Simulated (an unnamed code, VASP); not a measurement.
## Two plane-wave programs on TiO

Contents of POSCAR:

```
TiO
1.0
    2.8622921528      0.0000000000      0.0000000000
   -1.4311460764      2.4788177174      0.0000000000
    0.0000000000      0.0000000000      2.8663705581
Ti O
1 1
Direct
    0.6666666667      0.3333333333      0.0000000000
    0.0000000000      0.0000000000      0.5000000000
```

File INCAR.step1:

```
ALGO = Normal ; EDIFF = 1E-5
ENCUT = 660 ; GGA = PE
GGA_COMPAT = False ; ISMEAR = -5
LASPH = True ; LCHARG = False
LREAL = False ; LWAVE = True
NBANDS = 16 ; NELM = 120
PREC = Accurate ; SIGMA = 0.1
```

INCAR.step2

```
ALGO = Normal ; EDIFF = 1E-6
ENCUT = 660 ; GGA_COMPAT = False
ISIF = 2 ; ISMEAR = -5
ISTART = 1 ; LASPH = True
LCHARG = False ; LMIXTAU = True
LREAL = False ; LWAVE = False
METAGGA = R2SCAN ; NBANDS = 16
NELM = 120 ; PREC = Accurate
SIGMA = 0.1
```

Contents of KPOINTS:

```
k-points
0
Gamma
  18 18 14
```

Input for the unnamed code:

```yaml
crystal:
  lattice:
    - [2.8622921528, 0.0, 0.0]
    - [-1.4311460764, 2.4788177174, 0.0]
    - [0.0, 0.0, 2.8663705581]
  atoms:
    - { symbol: Ti, position: [0.6666666667, 0.3333333333, 0.0] }
    - { symbol: O, position: [0.0, 0.0, 0.5] }
basis:
  ecutwfc: 500
kpoints:
  mp_grid: { grid: [18, 18, 14] }
hamiltonian:
  xc: r2scan
scf:
  occupations: { method: tetrahedron }
  algorithm: density_mixing
  convergence: { dr2_threshold: 1.0e-08 }
output:
  forces: true
  eigenvalues: true
  stress: true
```

Alike in both runs: task single point; functional r2SCAN; k mesh 18 × 18 × 14; occupations tetrahedron; no spin polarisation.

|  | VASP | unnamed code |
| --- | --- | --- |
| version | VASP 6.6.1 | unnamed code |
| potentials or method | VASP PAW PBE potentials, release 64 (Ti_sv, O) | scalar-relativistic, plane waves, PAW |
| plane-wave cutoff (eV) | 660 | 500 |
| valence electrons in the cell | 18 | 18 |

|  | VASP | unnamed code | unnamed code less VASP |
| --- | --- | --- | --- |
| gap on the k mesh at the Fermi level (eV) | none | none | - |
| pressure (GPa) | -11.8 | -13.0 | -1.19 |
| traceless stress, the component that is largest in VASP (GPa) | 0.32 | 0.01 | -0.305 |

VASP's potentials were made for PBE, not for r2SCAN. A gap of «none» marks a metal or a gap that the smearing closes. The unnamed code's warnings: band table not solved further, stress scf threshold loose, tetrahedron derivatives may miss energy slope.

How long it took:

|  | unnamed code | VASP |
| --- | --- | --- |
| wall time | 24 s | not given |
| run on | 1 thread | 1 core |
| processor | Intel Xeon at 2.5 GHz (Skylake/Cascade Lake) | Intel Xeon 8259CL |
| launch command | `dft run input.yaml --threads 1 --pin off --max-ram 2560MiB --backend cpu --events-out ev --progress --plain --runs-dir out` | `mpirun -np 1 vasp_std > vasp.out` |

Each run was timed once on a shared host, so it is rough. A run may also have computed things that aren't shown. The unnamed code was a development build.
